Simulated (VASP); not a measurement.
# NiO (F-43m) in VASP: notebook, part 2 of 2

VASP 6.6.1. The steps go on from the part before.

## (3) Single point, PBEsol, collinear spin, ferromagnetic start (10.42 Å³/atom)

This run uses another cell than the first one, of 10.42 Å³/atom.

Contents of INCAR:

```
SYSTEM = NiO
ALGO = Normal ; EDIFF = 1E-7
ENCUT = 520 ; GGA = PS
ISIF = 2 ; ISMEAR = 0
ISPIN = 2 ; LASPH = .TRUE.
LCHARG = .FALSE. ; LMAXMIX = 4
LORBIT = 11 ; LREAL = .FALSE.
LWAVE = .FALSE. ; MAGMOM = 1.44 0
NBANDS = 19 ; NELM = 150
PREC = Accurate ; SIGMA = 0.05
```

Contents of KPOINTS:

```
k-points
0
G
  12 12 12
  0 0 0
```

Contents of POSCAR:

```
NiO
1.0
    0.0000000000      2.1840166142      2.1840166142
    2.1840166142      0.0000000000      2.1840166142
    2.1840166142      2.1840166142      0.0000000000
Ni O
1 1
Direct
    0.0000000000      0.0000000000      0.0000000000
    0.2500000000      0.2500000000      0.2500000000
```

Potentials or basis: VASP PAW PBE potentials, release 64 (Ni, O).

Started as:

```console
$ cat potpaw_PBE.64/Ni/POTCAR potpaw_PBE.64/O/POTCAR > POTCAR
$ mpirun -np 1 vasp_std > vasp.out
```

OUTCAR:

```text
SYSTEM = NiO
   EDIFF = 1E-7
   ENCUT = 520
   GGA = PS
   ISIF = 2
   ISMEAR = 0
   ISPIN = 2
   LASPH = .TRUE.
   LORBIT = 11
   LREAL = .FALSE.
   NELM = 150
   PREC = Accurate

 ion  position               nearest neighbor table
   1  0.000  0.000  0.000-   2 1.89   2 1.89   2 1.89   2 1.89
   2  0.250  0.250  0.250-   1 1.89   1 1.89   1 1.89   1 1.89

  LATTYP: Found a face centered cubic cell.
 ALAT       =     4.3680332284

  Lattice vectors:

 A1 = (   0.0000000000,   2.1840166142,   2.1840166142)
 A2 = (   2.1840166142,   0.0000000000,   2.1840166142)
 A3 = (   2.1840166142,   2.1840166142,   0.0000000000)

Analysis of symmetry for initial positions (statically):
=====================================================================
 Subroutine PRICEL returns:
 Original cell was already a primitive cell.

 Routine SETGRP: Setting up the symmetry group for a
 face centered cubic supercell.

 Subroutine GETGRP returns: Found 24 space group operations
 (whereof 24 operations were pure point group operations)
 out of a pool of 48 trial point group operations.

The static configuration has the point symmetry T_d .

Analysis of symmetry for dynamics (positions and initial velocities):
=====================================================================
 Subroutine PRICEL returns:
 Original cell was already a primitive cell.

 Routine SETGRP: Setting up the symmetry group for a
 face centered cubic supercell.

 Subroutine GETGRP returns: Found 24 space group operations
 (whereof 24 operations were pure point group operations)
 out of a pool of 48 trial point group operations.

The dynamic configuration has the point symmetry T_d .

Analysis of structural, dynamic, and magnetic symmetry:
=====================================================================
 Subroutine PRICEL returns:
 Original cell was already a primitive cell.

 Routine SETGRP: Setting up the symmetry group for a
 face centered cubic supercell.

 Subroutine GETGRP returns: Found 24 space group operations
 (whereof 24 operations were pure point group operations)
 out of a pool of 48 trial point group operations.

The overall configuration has the point symmetry T_d .

 Subroutine INISYM returns: Found 24 space group operations
 (whereof 24 operations are pure point group operations),
 and found     1 'primitive' translations

----------------------------------------------------------------------------------------

                                     Primitive cell

  volume of cell :      20.8352

  direct lattice vectors                    reciprocal lattice vectors
     0.000000000  2.184016614  2.184016614    -0.228935987  0.228935987  0.228935987
     2.184016614  0.000000000  2.184016614     0.228935987 -0.228935987  0.228935987
     2.184016614  2.184016614  0.000000000     0.228935987  0.228935987 -0.228935987

  length of vectors
     3.088665916  3.088665916  3.088665916     0.396528762  0.396528762  0.396528762

  position of ions in fractional coordinates (direct lattice)
     0.000000000  0.000000000  0.000000000
     0.250000000  0.250000000  0.250000000

  ion indices of the primitive-cell ions
   primitive index   ion index
                 1           1
                 2           2

[... 64 lines left out ...]
   ICHARG =      2    charge: 1-file 2-atom 10-const
   ISPIN  =      2    spin polarized calculation?
   LNONCOLLINEAR =      F non collinear calculations
   LSORBIT =      F    spin-orbit coupling
   LASPH  =      T    aspherical Exc in radial PAW
   ENCUT  =  520.0 eV  38.22 Ry    6.18 a.u.   5.74  5.74  5.74*2*pi/ulx,y,z
   NELM   =    150;   NELMIN=  2; NELMDL= -5     # of ELM steps
   EDIFF  = 0.1E-06   stopping-criterion for ELM
   LREAL  =      F    real-space projection
   EDIFFG = 0.1E-05   stopping-criterion for IOM
   NSW    =      0    number of steps for IOM
   IBRION =     -1    ionic relax: 0-MD 1-quasi-New 2-CG
   NFREE  =      0    steps in history (QN), initial steepest desc. (CG)
   ISIF   =      2    stress and relaxation
   ISYM   =      2    0-nonsym 1-usesym 2-fastsym
   POTIM  = 0.5000    time-step for ionic-motion
   TEBEG  =    0.0;   TEEND  =   0.0 temperature during run
   PSTRESS=    0.0 pullay stress
   NELECT =      16.0000    total number of electrons
   NUPDOWN=      -1.0000    fix difference up-down
   EMIN   =  10.00;   EMAX   =-10.00  energy-range for DOS
   EFERMI =   0.00;   METHOD = LEGACY
   ISMEAR =     0;   SIGMA  =   0.05  broadening in eV -4-tet -1-fermi 0-gaus
   EFERMI_NEDOS =   21; number of points for ismear=-14 and -15
   IALGO  =     38    algorithm
   IMIX   =      4    mixing-type and parameters
     AMIX     =   0.40;   BMIX     =  1.00
     AMIX_MAG =   1.60;   BMIX_MAG =  1.00
  volume/ion in A,a.u.               =      10.42        70.30
  Fermi-wavevector in a.u.,A,eV,Ry     =   1.499163  2.833008 30.578959  2.247490
  Thomas-Fermi vector in A             =   2.610828
   LORBIT       =     11    0 simple, 1 ext, 2 COOP (PROOUT), +10 PAW based schemes
   GGA     = PS    functional components
   LHFCALC =     F    Hartree Fock is set to
   AEXX    =    0.0000 exact exchange contribution
   IVDW    =     0    specifies the selected vdW correction
   LEPSILON=     F    determine dielectric tensor
   LRPA    =     F    only Hartree local field effects (RPA)
 spin polarized calculation
 Gauss-broadening in eV      SIGMA  =   0.05
  energy-cutoff  :      520.00
  volume of cell :       20.84
 maximum number of plane-waves:       569
   NGX = 11   NGY = 11   NGZ = 11

 number of electron      15.9999989 magnetization       1.6553886

 Free energy of the ion-electron system (eV)
  ---------------------------------------------------
  ext. energy  EPLUGINS =         0.00000000
  ---------------------------------------------------
  free energy    TOTEN  =       -12.49413692 eV

  energy without entropy =      -12.49239404  energy(sigma->0) =      -12.49326548

 E-fermi :   6.3758     XC(G=0): -11.9389

 val. band max:        6.3653165994   @ k =   0.5000   0.3333   0.0833
 cond. band min:       6.4007427546   @ k =   0.3333   0.1667   0.0833
 fundamental gap:      0.0354261552
 Fermi energy:         6.3758313040

 spin component 1

 k-point     1 :       0.0000    0.0000    0.0000
  band No.  band energies     occupation
      1     -14.1503      1.00000
      2      -0.0894      1.00000
      3      -0.0894      1.00000
      4      -0.0894      1.00000
      5       3.9162      1.00000
      6       3.9162      1.00000
[... 517 lines left out ...]
     18      34.2680      0.00000
     19      35.0630      0.00000

 [... further k-points ...]

 spin component 2

 k-point     1 :       0.0000    0.0000    0.0000
  band No.  band energies     occupation
      1     -13.6393      1.00000
      2       0.7482      1.00000
      3       0.7482      1.00000
      4       0.7482      1.00000
      5       4.9382      1.00000
      6       4.9382      1.00000
[... 517 lines left out ...]
     18      34.5221      0.00000
     19      35.3914      0.00000

 [... further k-points ...]

------------------------ aborting loop because EDIFF is reached ----------------------------------------

  FORCE on cell =-STRESS in cart. coord.  units (eV):
  Direction    XX          YY          ZZ          XY          YZ          ZX
  --------------------------------------------------------------------------------------
  -------------------------------------------------------------------------------------
  Total        0.4799930      0.4799930      0.4799930      0.0000000     -0.0000000      0.0000000
  in kB       36.9103113     36.9103113     36.9103113      0.0000000     -0.0000000      0.0000000
  external PRESSURE =      36.9103113 kB  Pullay stress =       0.0000000 kB

 VOLUME and BASIS-vectors are now :
 -----------------------------------------------------------------------------
  energy-cutoff  :      520.00
  volume of cell :       20.84
      direct lattice vectors                 reciprocal lattice vectors
     0.000000000  2.184016614  2.184016614    -0.228935987  0.228935987  0.228935987
     2.184016614  0.000000000  2.184016614     0.228935987 -0.228935987  0.228935987
     2.184016614  2.184016614  0.000000000     0.228935987  0.228935987 -0.228935987

 POSITION                                       TOTAL-FORCE (eV/Angst)
 -----------------------------------------------------------------------------------
      0.00000      0.00000      0.00000         0.000000      0.000000      0.000000
      1.09201      1.09201      1.09201        -0.000000     -0.000000     -0.000000
 -----------------------------------------------------------------------------------
    total drift:                               -0.000000     -0.000000     -0.000000

  FREE ENERGIE OF THE ION-ELECTRON SYSTEM (eV)
  ---------------------------------------------------
  free  energy   TOTEN  =       -12.4941369180 eV

  energy  without entropy=      -12.4923940358  energy(sigma->0) =      -12.49326548

 total charge

# of ion       s       p       d       tot
------------------------------------------
    1        0.413   0.561   8.308   9.282
    2        1.553   3.425   0.000   4.978
--------------------------------------------------
tot          1.966   3.987   8.308  14.261

 magnetization (x)

# of ion       s       p       d       tot
------------------------------------------
    1        0.003   0.042   1.258   1.303
    2        0.015   0.292   0.000   0.307
--------------------------------------------------
tot          0.018   0.334   1.258   1.610
```

Run time: 27 s. Hardware: 1 thread of Intel Xeon Platinum 8488C (Sapphire Rapids), shared host; peak memory 0.17 GiB.

Results:

* Free energy: -12.4941 eV
* Pressure: 3.7 GPa
* Net moment: 1.66 μB per cell
* Site moments: Ni +1.30; O +0.31 μB
* Valence electrons inside the program's atomic spheres: Ni 9.28; O 4.98

Caveat: the cell stands under pressure; the PAW data sets were made with another functional, which shifts forces and pressure a little; a cell with one magnetic atom can't hold antiferromagnetic order, which such compounds often take; semilocal functionals often make such compounds metallic where correlation or magnetic order opens a gap, which also shifts bond lengths.

## (4) Single point, PBEsol, collinear spin, ferromagnetic start (10.84 Å³/atom)

This run uses another cell than the first one, of 10.84 Å³/atom.

Contents of INCAR:

```
SYSTEM = NiO
PREC     = Accurate       ! precision mode
ENCUT    = 520            ! plane-wave cutoff, eV
EDIFF    = 1E-6           ! SCF threshold, eV
ISMEAR   = 0              ! smearing method
SIGMA    = 0.05           ! smearing width, eV
LREAL    = .FALSE.        ! projectors in reciprocal space
LASPH    = .TRUE.         ! aspherical terms in the spheres
NELM     = 150            ! most SCF steps
ALGO     = Normal         ! electronic algorithm
ISIF     = 2              ! what is computed and relaxed
LWAVE    = .FALSE.        ! write WAVECAR
LCHARG   = .FALSE.        ! write CHGCAR
ISPIN    = 2              ! spin polarisation
MAGMOM   = 1.44 0         ! initial moments
LORBIT   = 11             ! projections on sites
LMAXMIX  = 4              ! l up to which the mixer works
GGA      = PS             ! functional
NBANDS   = 19             ! bands
```

Contents of KPOINTS:

```
Automatic mesh
0
G
  12 12 12
  0 0 0
```

Contents of POSCAR:

```
NiO
1.0
    0.0000000000      2.2133357720      2.2133357720
    2.2133357720      0.0000000000      2.2133357720
    2.2133357720      2.2133357720      0.0000000000
Ni O
1 1
Direct
    0.0000000000      0.0000000000      0.0000000000
    0.2500000000      0.2500000000      0.2500000000
```

Started as:

```console
$ cat potpaw_PBE.64/Ni/POTCAR potpaw_PBE.64/O/POTCAR > POTCAR
$ mpirun -np 1 vasp_std > vasp.out
```

Run time: 28 s. Hardware: 1 thread of Intel Xeon Platinum 8488C (Sapphire Rapids), shared host; peak memory 0.17 GiB.

The run converged. Its results:

- Free energy: -12.4963 eV
- Pressure: -3.0 GPa
- Net moment: 1.74 μB per cell
- Site moments: Ni +1.37; O +0.32 μB
- Valence electrons inside the program's atomic spheres: Ni 9.19; O 4.96

Levels at points of the mesh, in eV from the Fermi level:
Spin up:
```csv
k point,band 7,band 8,band 9,band 10,band 11,band 12
"(0.00, 0.00, 0.00)",0.36,0.36,0.36,0.44,14.45,14.45
"(0.50, 0.00, 0.00)",-2.30,-0.52,-0.52,5.94,7.40,13.95
"(0.50, 0.50, 0.00)",-1.73,-1.73,-1.70,5.42,10.28,11.17
```
Spin down:
```csv
k point,band 3,band 4,band 5,band 6,band 7,band 8,band 9,band 10,band 11,band 12
"(0.00, 0.00, 0.00)",-5.30,-5.30,-1.33,-1.33,0.72,1.77,1.77,1.77,14.69,14.69
"(0.50, 0.00, 0.00)",-5.03,-5.03,-1.14,-1.14,-0.86,0.83,0.83,6.22,7.88,14.25
"(0.50, 0.50, 0.00)",-4.67,-4.67,-1.72,-0.99,-0.70,-0.19,-0.19,5.89,10.82,11.46
```

Caveat: the PAW data sets were made with another functional, which shifts forces and pressure a little; a cell with one magnetic atom can't hold antiferromagnetic order, which such compounds often take; semilocal functionals often make such compounds metallic where correlation or magnetic order opens a gap, which also shifts bond lengths.

## (5) Summary

| cell | gap on the mesh (eV) | pressure (GPa) | moment (μB) |
| --- | --- | --- | --- |
| a = 3.068 Å, angles 60.0°, 2 atoms | none | 7.7 | 1.62 |
| a = 3.089 Å, angles 60.0°, 2 atoms | none | 3.7 | 1.66 |
| a = 3.130 Å, angles 60.0°, 2 atoms | none | -3.0 | 1.74 |

Alike in all rows: task single point; level PBEsol; potentials or basis VASP PAW PBE potentials, release 64 (Ni, O); spin collinear, ferromagnetic start; k mesh 12 × 12 × 12; cutoff (eV) 520; smearing gaussian 0.05 eV.

Caveats: the PAW data sets were made with another functional, which shifts forces and pressure a little; a cell with one magnetic atom can't hold antiferromagnetic order, which such compounds often take; semilocal functionals often make such compounds metallic where correlation or magnetic order opens a gap, which also shifts bond lengths; the cell stands under pressure (at least some runs).

Total energies depend on the potentials used, so only differences within one code and one set of settings carry meaning.

The gap in the log of VASP goes by the Fermi energy; the results here count the filled bands.